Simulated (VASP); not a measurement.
## PtSe2: single point with PBE+U

Crystal: PtSe2.

```
CELL_PARAMETERS angstrom
3.72400 0.00000 0.00000
-3.72400 6.45016 0.00000
0.00000 0.00000 5.06200
ATOMIC_POSITIONS crystal
Pt 0.00000 0.00000 0.00000
Pt 0.00000 0.50000 0.00000
Se 0.33333 0.33333 0.25000
Se 0.66667 0.16667 0.75000
Se 0.33333 0.83333 0.25000
Se 0.66667 0.66667 0.75000
```

```yaml
Program: VASP 6.6.1
Task: single point
Functional: PBE
Potentials_or_basis: VASP PAW PBE potentials, release 64 (Pt, Se)
Cutoff: 520 eV
k_mesh: 6 × 6 × 4
Occupations: gaussian, width 0.05 eV
Spin: collinear spin
Starting_moments: "[4.0, -4.0, 0.0, 0.0, 0.0, 0.0] μB"
Hubbard_terms: Pt d U = 8.0 eV
```

| Property | Result |
| --- | --- |
| Pressure | 1.0 GPa |
| Largest force | 0.084 eV/Å |
| Band gap on the k mesh | zero (filled and empty bands overlap) |
| Net moment | 0.00 μB per cell |
| Valence electrons inside the program's atomic spheres | Pt 10.12; Se 3.75 |

Forces in eV/Å, atoms in the order of the input:
```
Pt   0.000  0.000  0.000
Pt   0.000  0.000  0.000
Se   0.000  0.016  0.083
Se   0.000 -0.016 -0.083
Se   0.000  0.016  0.083
Se   0.000 -0.016 -0.083
```

Stress tensor (GPa, compression positive):
```
 0.95  0.00  0.00
 0.00  0.76 -0.01
 0.00 -0.01  1.17
```

Levels at points of the mesh, in eV from the Fermi level:
Spin up:
| k point | band 18 | band 19 | band 20 | band 21 | band 22 | band 23 | band 24 | band 25 | band 26 | band 27 |
| --- | --- | --- | --- | --- | --- | --- | --- | --- | --- | --- |
| (0.00, 0.00, 0.00) | -3.39 | -3.12 | -0.68 | -0.68 | 0.56 | 0.69 | 1.38 | 1.38 | 2.32 | 4.11 |
| (0.50, 0.00, 0.00) | -3.43 | -3.39 | -3.39 | -3.12 | -3.12 | 0.56 | 0.56 | 2.32 | 2.32 | 4.83 |
| (0.00, 0.50, 0.00) | -2.83 | -1.78 | -1.78 | -1.13 | -1.13 | 1.33 | 1.33 | 1.85 | 1.85 | 5.21 |
| (0.50, 0.50, 0.00) | -3.10 | -3.02 | -3.02 | -1.12 | -1.12 | 0.09 | 0.09 | 0.83 | 0.83 | 4.86 |
| (0.00, 0.00, 0.50) | -2.38 | -1.95 | -1.15 | -1.14 | -1.02 | 0.91 | 1.46 | 2.23 | 2.23 | 4.95 |
| (0.50, 0.00, 0.50) | -4.32 | -2.38 | -2.38 | -1.02 | -1.02 | 0.91 | 0.91 | 1.45 | 1.45 | 4.95 |
| (0.00, 0.50, 0.50) | -1.63 | -1.39 | -1.39 | -1.24 | -1.24 | 0.55 | 0.55 | 1.19 | 1.19 | 5.01 |
| (0.50, 0.50, 0.50) | -3.35 | -3.13 | -3.13 | -2.47 | -2.47 | 1.61 | 1.61 | 1.72 | 1.72 | 6.32 |
Spin down:
```
           k point  band 19  band 20  band 21  band 22  band 23  band 24  band 25  band 26
(0.00, 0.00, 0.00)    -3.12    -0.68    -0.68     0.56     0.69     1.38     1.38     2.32
(0.50, 0.00, 0.00)    -3.39    -3.39    -3.12    -3.12     0.56     0.56     2.32     2.32
(0.00, 0.50, 0.00)    -1.78    -1.78    -1.13    -1.13     1.33     1.33     1.85     1.85
(0.50, 0.50, 0.00)    -3.02    -3.02    -1.12    -1.12     0.09     0.09     0.83     0.83
(0.00, 0.00, 0.50)    -1.95    -1.15    -1.14    -1.02     0.91     1.46     2.23     2.23
(0.50, 0.00, 0.50)    -2.38    -2.38    -1.02    -1.02     0.91     0.91     1.45     1.45
(0.00, 0.50, 0.50)    -1.39    -1.39    -1.24    -1.24     0.55     0.55     1.19     1.19
(0.50, 0.50, 0.50)    -3.13    -3.13    -2.47    -2.47     1.61     1.61     1.72     1.72
```

Eigenvalues of the final occupation matrices:
```csv
site,spin,trace,eigenvalues
site 1 d,1,4.45,0.76 0.77 0.97 0.98 0.98
site 1 d,2,4.45,0.76 0.77 0.97 0.98 0.98
site 2 d,1,4.45,0.76 0.77 0.97 0.98 0.98
site 2 d,2,4.45,0.76 0.77 0.97 0.98 0.98
```

Run time: 10 min on 1 thread of Intel(R) Xeon(R) Platinum 8488C (Sapphire Rapids), with other jobs on the host, peak memory 0.52 GiB.

Caveat: spin-orbit coupling is left out, which moves the levels of the heavy elements.
